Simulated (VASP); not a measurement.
## Mg33S31 (a cell with a defect): single point with HSE06

The system is Mg33S31 (a cell with a defect).

```
S Mg
1.0
    10.36396    0.00000    0.00000
     0.00000   10.36396    0.00000
     0.00000    0.00000   10.36396
S Mg
31 33
Direct
  0.24909 0.99789 0.99796
  0.24874 0.98901 0.50222
  0.24860 0.50190 0.98933
  0.74924 0.99999 0.00063
  0.74955 0.99828 0.50189
  0.74894 0.50122 0.99939
  0.76074 0.50098 0.50185
  0.99566 0.24920 0.00281
  0.98113 0.23771 0.50290
  0.99906 0.75040 0.99845
  0.00324 0.74677 0.49909
  0.49922 0.25051 0.00514
  0.49733 0.25395 0.50464
  0.50088 0.75257 0.00238
  0.51198 0.76550 0.50217
  0.99553 0.00245 0.24945
  0.99940 0.99779 0.75109
  0.97996 0.50257 0.23795
  0.00430 0.49868 0.74662
  0.49900 0.00401 0.25131
  0.50122 0.00134 0.75367
  0.49518 0.50335 0.25687
  0.51209 0.50122 0.76714
  0.24626 0.25292 0.25310
  0.24693 0.24175 0.76984
  0.24634 0.76983 0.24173
  0.25260 0.74799 0.74866
  0.74527 0.25068 0.25141
  0.74802 0.24867 0.75464
  0.74740 0.75372 0.24922
  0.75204 0.75008 0.75101
  0.29282 0.45273 0.45088
  0.99980 0.99971 0.00014
  0.99731 0.99292 0.49969
  0.99700 0.49910 0.99276
  0.02664 0.48731 0.48695
  0.49836 0.00197 0.00298
  0.50006 0.00732 0.50237
  0.49900 0.50139 0.00914
  0.52559 0.52405 0.52651
  0.24761 0.24931 0.00991
  0.22326 0.22329 0.52701
  0.25060 0.75228 0.99402
  0.26110 0.72243 0.49107
  0.74711 0.25134 0.00359
  0.74127 0.24870 0.50250
  0.74998 0.74975 0.00022
  0.75687 0.75133 0.49980
  0.24744 0.00987 0.24936
  0.25077 0.99382 0.75239
  0.22067 0.52759 0.22235
  0.26258 0.49028 0.72025
  0.74689 0.00278 0.25204
  0.75037 0.99941 0.75042
  0.73990 0.50163 0.25021
  0.75742 0.49906 0.75200
  0.99716 0.25342 0.25405
  0.99711 0.24954 0.75331
  0.99633 0.75327 0.25018
  0.00362 0.74741 0.74799
  0.49480 0.25390 0.25532
  0.49697 0.25240 0.75419
  0.49630 0.75314 0.25367
  0.50020 0.75173 0.75270
```

| Item | Value |
| --- | --- |
| Program | VASP 6.6.1 |
| Task | single point |
| Functional | HSE06 |
| Potentials or basis | VASP PAW PBE potentials, release 64 (S, Mg) |
| Cutoff | 400 eV |
| k mesh | 1 × 1 × 1, shifted |
| Occupations | fermi-dirac, width 0.05 eV |
| Spin | no spin polarisation |

```
Largest force : 0.208 eV/Å
```

Forces on the atoms (eV/Å):
```
S   -0.007  0.015  0.018
S   -0.002  0.103  0.010
S   -0.010  0.008  0.094
S   -0.002 -0.001  0.004
S    0.008  0.006 -0.004
S    0.002 -0.006  0.006
S   -0.090  0.003  0.003
S   -0.012 -0.016  0.003
S   -0.041 -0.071 -0.006
S   -0.016  0.017 -0.008
S   -0.059  0.053 -0.005
S    0.009 -0.008 -0.004
S    0.122 -0.097  0.002
S    0.009  0.017  0.013
S    0.058  0.031 -0.002
S   -0.013  0.003 -0.011
S   -0.022  0.000  0.011
S   -0.039 -0.015 -0.069
S   -0.073 -0.011  0.053
S    0.014 -0.003 -0.009
S    0.005  0.005  0.014
S    0.130  0.010 -0.118
S    0.062 -0.007  0.027
S   -0.020 -0.128 -0.129
S    0.027 -0.110  0.041
S    0.028  0.038 -0.103
S    0.000  0.068  0.054
S   -0.001 -0.011 -0.010
S    0.007 -0.011  0.007
S   -0.003  0.011 -0.003
S    0.002  0.020  0.017
Mg  -0.110  0.121  0.128
Mg   0.001  0.000  0.000
Mg  -0.009 -0.007 -0.001
Mg  -0.011  0.002  0.004
Mg   0.137 -0.021 -0.021
Mg  -0.001 -0.002 -0.005
Mg   0.007  0.000  0.002
Mg   0.020 -0.001 -0.005
Mg  -0.085  0.040  0.029
Mg   0.000 -0.014 -0.005
Mg  -0.042  0.090  0.053
Mg   0.001  0.016  0.003
Mg   0.023 -0.151 -0.047
Mg  -0.004  0.005 -0.012
Mg   0.001 -0.009  0.006
Mg   0.000 -0.003  0.003
Mg   0.004  0.011 -0.005
Mg   0.000 -0.009 -0.011
Mg   0.007 -0.003  0.020
Mg  -0.031  0.051  0.102
Mg   0.016 -0.042 -0.138
Mg  -0.002 -0.008  0.000
Mg  -0.005  0.005  0.002
Mg   0.016  0.007 -0.017
Mg  -0.002 -0.005  0.019
Mg   0.017  0.016  0.007
Mg   0.013  0.028 -0.010
Mg   0.016 -0.016  0.024
Mg   0.016 -0.023 -0.023
Mg  -0.017  0.019  0.018
Mg  -0.013  0.017 -0.021
Mg  -0.015 -0.018  0.013
Mg  -0.025 -0.009 -0.010
```

Levels at points of the mesh, in eV from the Fermi level:
```csv
k point,band 124,band 125,band 126,band 127,band 128,band 129,band 130,band 131
"(0.25, 0.25, 0.25)",-4.02,-3.10,-0.64,-0.42,0.43,0.53,0.64,0.85
```

Run time: 43 min on 1 thread of Intel(R) Xeon(R) Platinum 8375C CPU @ 2.90GHz (Ice Lake), with other jobs on the host, peak memory 0.99 GiB.

Caveat: the cell carries a net charge on a neutralising background, which shifts energy and pressure; the cell is charged against a uniform background, so pressure and absolute levels hang on convention; the PAW data sets were made with another functional, which shifts forces and pressure a little.
